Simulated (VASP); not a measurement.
# SiNi: electric field gradients with PBE

The system is SiNi.

```
Si Ni
1.0
     2.98571    0.00000    0.00000
     0.00000    3.22926    0.00000
     0.00000    0.00000    4.63427
Si Ni
2 2
Direct
  0.50000 0.50000 0.84230
  0.00000 0.00000 0.15770
  0.50000 0.50000 0.34422
  0.00000 0.00000 0.65578
```

```
Program                : VASP 6.6.1
Task                   : electric field gradients
Functional             : PBE
Potentials or basis    : VASP PAW PBE potentials, release 64 (Si, Ni)
Cutoff                 : 520 eV
k mesh                 : 11 × 10 × 7
Occupations            : fermi-dirac, width 0.05 eV
Spin                   : collinear spin, ferromagnetic start
Starting moments       : [0.0, 0.0, 1.5, 1.5] μB
Dipole correction      : no
Further INCAR settings : ALGO = Normal; EDIFF = 1e-08; NBANDS = 26
```

- Pressure: 9.5 GPa
- Largest force: 0.192 eV/Å
- Band gap on the k mesh: zero (filled and empty bands overlap)
- Net moment: 0.00 μB per cell
- Largest electric field gradient by atom: Si -35.1; Ni -18.5 V/Å²
- Valence electrons inside the program's atomic spheres: Si 1.63; Ni 9.62

Forces in eV/Å, atoms in the order of the input:
```
Si   0.000  0.000  0.192
Si   0.000  0.000 -0.192
Ni   0.000  0.000 -0.025
Ni   0.000  0.000  0.025
```

Stress tensor (GPa, compression positive):
```
 7.78  0.00  0.00
 0.00  8.61  0.00
 0.00  0.00 12.11
```

Levels at points of the mesh, in eV from the Fermi level:
Spin up:
```tsv
k point	band 11	band 12	band 13	band 14	band 15	band 16	band 17	band 18
(0.00, 0.00, 0.00)	-2.41	-2.03	-2.02	-1.10	0.81	3.17	5.22	5.58
(0.00, 0.50, 0.00)	-2.31	-2.31	-2.14	-2.14	1.36	1.36	4.75	4.75
```
Spin down:
| k point | band 12 | band 13 | band 14 | band 15 | band 16 | band 17 |
| --- | --- | --- | --- | --- | --- | --- |
| (0.00, 0.00, 0.00) | -2.03 | -2.02 | -1.10 | 0.81 | 3.17 | 5.22 |
| (0.00, 0.50, 0.00) | -2.31 | -2.14 | -2.14 | 1.36 | 1.36 | 4.75 |

Electric field gradients, principal values (V/Å²):
```
atom  least  middle  greatest (by size)
1 Si  9.210  25.888             -35.099
2 Si  9.210  25.888             -35.099
3 Ni  8.893   9.589             -18.482
4 Ni  8.893   9.589             -18.482
```

Run time: 2.5 min on 1 thread of Intel(R) Xeon(R) 6975P-C (Granite Rapids), on a shared host, peak memory 0.34 GiB.

Caveat: the cell stands under pressure; the moments typed at the start vanished in this run; without QUAD_EFG the Cq values of the log hold for a quadrupole moment of 1 mb, not for the nuclei.
